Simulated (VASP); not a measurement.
# AlGaSbN (Pmm2) in VASP: electric field gradients with PBE

Aim: the electric field gradients of AlGaSbN with PBE.

All numbers are computed with VASP 6.6.1; they aren't measurements. Logs are shortened: lines on timing, memory, paths and dates and some standing lists are left out, and cuts for length are marked.

## 1. The cell of the first run

The structure is orthorhombic, space group Pmm2 (No. 25). Conventional cell: a = 3.198 Å, b = 4.084 Å, c = 5.845 Å, α = 90.00°, β = 90.00°, γ = 90.00°. Within 2.5 Å of Al (site symmetry mm2) lie 2 N at 1.88 Å. Within 2.9 Å of Ga (site symmetry mm2) lie 2 N at 2.16 Å and 2 Sb at 2.88 Å. Sb (site symmetry mm2) has 2 Al at 2.71 Å and 2 Ga at 2.88 Å and 2 Sb at 3.20 Å within 3.6 Å. N (site symmetry mm2) has 2 Al at 1.88 Å and 2 Ga at 2.16 Å within 2.5 Å.

## 2. Electric field gradients, PBE

The input, INCAR:

```
SYSTEM = AlGaSbN
ALGO = Normal
EDIFF = 1E-8
ENCUT = 520
GGA = PE
GGA_COMPAT = .False.
ISIF = 2
ISMEAR = -1
LASPH = .True.
LCHARG = .False.
LEFG = .True.
LREAL = .False.
LWAVE = .False.
NBANDS = 21
NELM = 120
PREC = Accurate
SIGMA = 0.15
```

The input, KPOINTS:

```
k-points
0
Gamma
  12 12 8
  0 0 0
```

The input, POSCAR:

```
AlGaSbN
1.0
    3.1978932499      0.0000000000      0.0000000000
    0.0000000000      4.0836853252      0.0000000000
    0.0000000000      0.0000000000      5.8453009362
Al Ga Sb N
1 1 1 1
Direct
    0.5000000000      0.5000000000      0.4130423613
    0.0000000000      0.0000000000      0.1256108462
    0.5000000000      0.0000000000      0.7168197319
    0.0000000000      0.5000000000      0.2445270606
```

Potentials or basis: VASP PAW PBE potentials, release 64 (Al, Ga_d, Sb, N).

Command:

```sh
cat potpaw_PBE.64/Al/POTCAR potpaw_PBE.64/Ga_d/POTCAR potpaw_PBE.64/Sb/POTCAR potpaw_PBE.64/N/POTCAR > POTCAR
mpirun -np 1 vasp_std > vasp.out
```

OUTCAR:

```text
SYSTEM = AlGaSbN
   EDIFF = 1E-8
   ENCUT = 520
   GGA = PE
   ISIF = 2
   ISMEAR = -1
   LASPH = .True.
   LREAL = .False.
   NELM = 120
   PREC = Accurate

 ion  position               nearest neighbor table
   1  0.500  0.500  0.413-   4 1.88   4 1.88   3 2.71   3 2.71   2 3.09   2 3.09   2 3.09   2 3.09

   2  0.000  0.000  0.126-   4 2.16   4 2.16   3 2.88   3 2.88   1 3.09   1 3.09   1 3.09   1 3.09

   3  0.500  0.000  0.717-   1 2.71   1 2.71   2 2.88   2 2.88
   4  0.000  0.500  0.245-   1 1.88   1 1.88   2 2.16   2 2.16

  LATTYP: Found a simple orthorhombic cell.
 ALAT       =     3.1978932499
 B/A-ratio  =     1.2769923841
 C/A-ratio  =     1.8278599313

  Lattice vectors:

 A1 = (   3.1978932499,   0.0000000000,   0.0000000000)
 A2 = (   0.0000000000,   4.0836853252,   0.0000000000)
 A3 = (   0.0000000000,   0.0000000000,   5.8453009362)

Analysis of symmetry for initial positions (statically):
=====================================================================
 Subroutine PRICEL returns:
 Original cell was already a primitive cell.

 Routine SETGRP: Setting up the symmetry group for a
 simple orthorhombic supercell.

 Subroutine GETGRP returns: Found  4 space group operations
 (whereof  4 operations were pure point group operations)
 out of a pool of  8 trial point group operations.

The static configuration has the point symmetry C_2v.

Analysis of symmetry for dynamics (positions and initial velocities):
=====================================================================
 Subroutine PRICEL returns:
 Original cell was already a primitive cell.

 Routine SETGRP: Setting up the symmetry group for a
 simple orthorhombic supercell.

 Subroutine GETGRP returns: Found  4 space group operations
 (whereof  4 operations were pure point group operations)
 out of a pool of  8 trial point group operations.

The dynamic configuration has the point symmetry C_2v.

 Subroutine INISYM returns: Found  4 space group operations
 (whereof  4 operations are pure point group operations),
 and found     1 'primitive' translations

----------------------------------------------------------------------------------------

                                     Primitive cell

  volume of cell :      76.3349

  direct lattice vectors                    reciprocal lattice vectors
     3.197893250  0.000000000  0.000000000     0.312705873  0.000000000  0.000000000
     0.000000000  4.083685325  0.000000000     0.000000000  0.244876850  0.000000000
     0.000000000  0.000000000  5.845300936     0.000000000  0.000000000  0.171077591

  length of vectors
     3.197893250  4.083685325  5.845300936     0.312705873  0.244876850  0.171077591

  position of ions in fractional coordinates (direct lattice)
     0.500000000  0.500000000  0.413042361
     0.000000000  0.000000000  0.125610846
     0.500000000  0.000000000  0.716819732
     0.000000000  0.500000000  0.244527061

  ion indices of the primitive-cell ions
   primitive index   ion index
                 1           1
                 2           2
                 3           3
                 4           4

----------------------------------------------------------------------------------------

 KPOINTS: k-points

Automatic generation of k-mesh.
 Grid dimensions read from file:
 generate k-points for:   12   12    8

 Generating k-lattice:

  Cartesian coordinates                     Fractional coordinates (reciprocal lattice)
     0.026058823  0.000000000  0.000000000     0.083333333  0.000000000  0.000000000
     0.000000000  0.020406404  0.000000000     0.000000000  0.083333333  0.000000000
     0.000000000  0.000000000  0.021384699     0.000000000  0.000000000  0.125000000
[... 41 lines left out ...]
   total plane-waves  NPLWV =  34560
   dimension x,y,z NGX =    24 NGY =   30 NGZ =   48
   dimension x,y,z NGXF=    48 NGYF=   60 NGZF=   96
   ions per type =               1   1   1   1
   NGX,Y,Z   is equivalent  to a cutoff of  12.48, 12.21, 13.65 a.u.
   NGXF,Y,Z  is equivalent  to a cutoff of  24.95, 24.43, 27.30 a.u.
 SYSTEM =  AlGaSbN
   PREC   = accura    normal or accurate (medium, high low for compatibility)
   ISTART =      0    job   : 0-new  1-cont  2-samecut
   ICHARG =      2    charge: 1-file 2-atom 10-const
   ISPIN  =      1    spin polarized calculation?
   LNONCOLLINEAR =      F non collinear calculations
   LSORBIT =      F    spin-orbit coupling
   LASPH  =      T    aspherical Exc in radial PAW
   ENCUT  =  520.0 eV  38.22 Ry    6.18 a.u.   5.95  7.59 10.87*2*pi/ulx,y,z
   NELM   =    120;   NELMIN=  2; NELMDL= -5     # of ELM steps
   EDIFF  = 0.1E-07   stopping-criterion for ELM
   LREAL  =      F    real-space projection
   EDIFFG = 0.1E-06   stopping-criterion for IOM
   NSW    =      0    number of steps for IOM
   IBRION =     -1    ionic relax: 0-MD 1-quasi-New 2-CG
   NFREE  =      0    steps in history (QN), initial steepest desc. (CG)
   ISIF   =      2    stress and relaxation
   ISYM   =      2    0-nonsym 1-usesym 2-fastsym
   POTIM  = 0.5000    time-step for ionic-motion
   TEBEG  =    0.0;   TEEND  =   0.0 temperature during run
   PSTRESS=    0.0 pullay stress
   NELECT =      26.0000    total number of electrons
   NUPDOWN=      -1.0000    fix difference up-down
   EMIN   =  10.00;   EMAX   =-10.00  energy-range for DOS
   EFERMI =   0.00;   METHOD = LEGACY
   ISMEAR =    -1;   SIGMA  =   0.15  broadening in eV -4-tet -1-fermi 0-gaus
   EFERMI_NEDOS =   21; number of points for ismear=-14 and -15
   IALGO  =     38    algorithm
   IMIX   =      4    mixing-type and parameters
     AMIX     =   0.40;   BMIX     =  1.00
     AMIX_MAG =   1.60;   BMIX_MAG =  1.00
  volume/ion in A,a.u.               =      19.08       128.78
  Fermi-wavevector in a.u.,A,eV,Ry     =   1.143295  2.160514 17.784489  1.307123
  Thomas-Fermi vector in A             =   2.279990
   LORBIT       =      0    0 simple, 1 ext, 2 COOP (PROOUT), +10 PAW based schemes
   GGA     = PE    functional components
   LHFCALC =     F    Hartree Fock is set to
   AEXX    =    0.0000 exact exchange contribution
   IVDW    =     0    specifies the selected vdW correction
   LEPSILON=     F    determine dielectric tensor
   LRPA    =     F    only Hartree local field effects (RPA)
 non-spin polarized calculation
  energy-cutoff  :      520.00
  volume of cell :       76.33
 maximum number of plane-waves:      2078
 NGX is ok and might be reduce to    24
   NGX = 11   NGY = 15   NGZ = 21

 number of electron      26.0000002 magnetization

 Free energy of the ion-electron system (eV)
  ---------------------------------------------------
  ext. energy  EPLUGINS =         0.00000000
  ---------------------------------------------------
  free energy    TOTEN  =       -19.72061681 eV

  energy without entropy =      -19.63728699  energy(sigma->0) =      -19.67895190

 E-fermi :   6.1626     XC(G=0):  -9.9121

 val. band max:        6.1515961063   @ k =   0.4167   0.1667   0.1250
 cond. band min:       6.1677570607   @ k =   0.3333   0.0000   0.5000
 fundamental gap:      0.0161609544
 Fermi energy:         6.1625625906

 k-point     1 :       0.0000    0.0000    0.0000
  band No.  band energies     occupation
      1      -9.8260      2.00000
      2      -9.0869      2.00000
      3      -9.0204      2.00000
      4      -8.9881      2.00000
      5      -8.9236      2.00000
      6      -8.5524      2.00000
[... 565 lines left out ...]
     20      13.7669      0.00000
     21      14.8689      0.00000

 [... further k-points ...]

------------------------ aborting loop because EDIFF is reached ----------------------------------------

  FORCE on cell =-STRESS in cart. coord.  units (eV):
  Direction    XX          YY          ZZ          XY          YZ          ZX
  --------------------------------------------------------------------------------------
  -------------------------------------------------------------------------------------
  Total       -0.0008865      0.1053455      0.0386417      0.0000000      0.0000000      0.0000000
  in kB       -0.0186072      2.2110745      0.8110422      0.0000000      0.0000000      0.0000000
  external PRESSURE =       1.0011698 kB  Pullay stress =       0.0000000 kB

 VOLUME and BASIS-vectors are now :
 -----------------------------------------------------------------------------
  energy-cutoff  :      520.00
  volume of cell :       76.33
      direct lattice vectors                 reciprocal lattice vectors
     3.197893250  0.000000000  0.000000000     0.312705873  0.000000000  0.000000000
     0.000000000  4.083685325  0.000000000     0.000000000  0.244876850  0.000000000
     0.000000000  0.000000000  5.845300936     0.000000000  0.000000000  0.171077591

 POSITION                                       TOTAL-FORCE (eV/Angst)
 -----------------------------------------------------------------------------------
      1.59895      2.04184      2.41436         0.000000      0.000000     -0.025441
      0.00000      0.00000      0.73423         0.000000      0.000000     -0.003046
      1.59895      0.00000      4.19003         0.000000      0.000000      0.009548
      0.00000      2.04184      1.42933         0.000000      0.000000      0.018940
 -----------------------------------------------------------------------------------
    total drift:                                0.000000      0.000000      0.000480

  FREE ENERGIE OF THE ION-ELECTRON SYSTEM (eV)
  ---------------------------------------------------
  free  energy   TOTEN  =       -19.7206168113 eV

  energy  without entropy=      -19.6372869932  energy(sigma->0) =      -19.67895190

 Electric field gradients (V/A^2)
---------------------------------------------------------------------
 ion       V_xx      V_yy      V_zz      V_xy      V_xz      V_yz
---------------------------------------------------------------------
   1     -35.565    32.691     2.874    -0.000    -0.000    -0.000
   2      32.409   -49.634    17.225     0.000     0.000    -0.000
   3     286.168  -297.241    11.073    -0.000    -0.000    -0.000
   4     -29.651    59.719   -30.068    -0.000    -0.000    -0.000
---------------------------------------------------------------------

 Electric field gradients after diagonalization (V/A^2)
 (convention: |V_zz| > |V_xx| > |V_yy|)
----------------------------------------------------------------------
 ion       V_xx      V_yy      V_zz     asymmetry (V_yy - V_xx)/ V_zz
----------------------------------------------------------------------
   1      32.691     2.874   -35.565       0.838
   2      32.409    17.225   -49.634       0.306
   3     286.168    11.073  -297.241       0.925
   4     -30.068   -29.651    59.719       0.007
----------------------------------------------------------------------

           NMR quadrupolar parameters

 Cq : quadrupolar parameter    Cq=e*Q*V_zz/h
 eta: asymmetry parameters     (V_yy - V_xx)/ V_zz
 Q  : nuclear electric quadrupole moment in mb (millibarn)
----------------------------------------------------------------------
 ion       Cq(MHz)       eta       Q (mb)
----------------------------------------------------------------------
   1      -0.086       0.838       1.000
   2      -0.120       0.306       1.000
   3      -0.719       0.925       1.000
   4       0.144       0.007       1.000
----------------------------------------------------------------------
```

Run time: 9.1 min. Hardware: 1 thread of Oxide Virtual Turin-like, shared host; peak memory 0.5 GiB.

Results:

```yaml
Free_energy: -19.7206 eV
Pressure: 0.1 GPa
Largest_force: 0.025 eV/Å
Band_gap_on_the_k_mesh: zero (bands 13 and 14 overlap by 2.56 eV)
Largest_electric_field_gradient_by_atom: Al -35.6; Ga -49.6; Sb -297.2; N +59.7 V/Å²
```

Forces on the atoms (eV/Å):
```
Al   0.000  0.000 -0.025
Ga   0.000  0.000 -0.003
Sb   0.000  0.000  0.010
N    0.000  0.000  0.019
```

Stress tensor (GPa, compression positive):
```
0.00 0.00 0.00
0.00 0.22 0.00
0.00 0.00 0.08
```

Electric field gradients, principal values (V/Å²):
| atom | least | middle | greatest (by size) |
| --- | --- | --- | --- |
| 1 Al | 2.874 | 32.691 | -35.565 |
| 2 Ga | 17.225 | 32.409 | -49.634 |
| 3 Sb | 11.073 | 286.168 | -297.241 |
| 4 N | -29.651 | -30.068 | 59.719 |

Caveat: without QUAD_EFG the Cq values of the log hold for a quadrupole moment of 1 mb, not for the nuclei; spin-orbit coupling is left out, which moves the levels of the heavy elements.
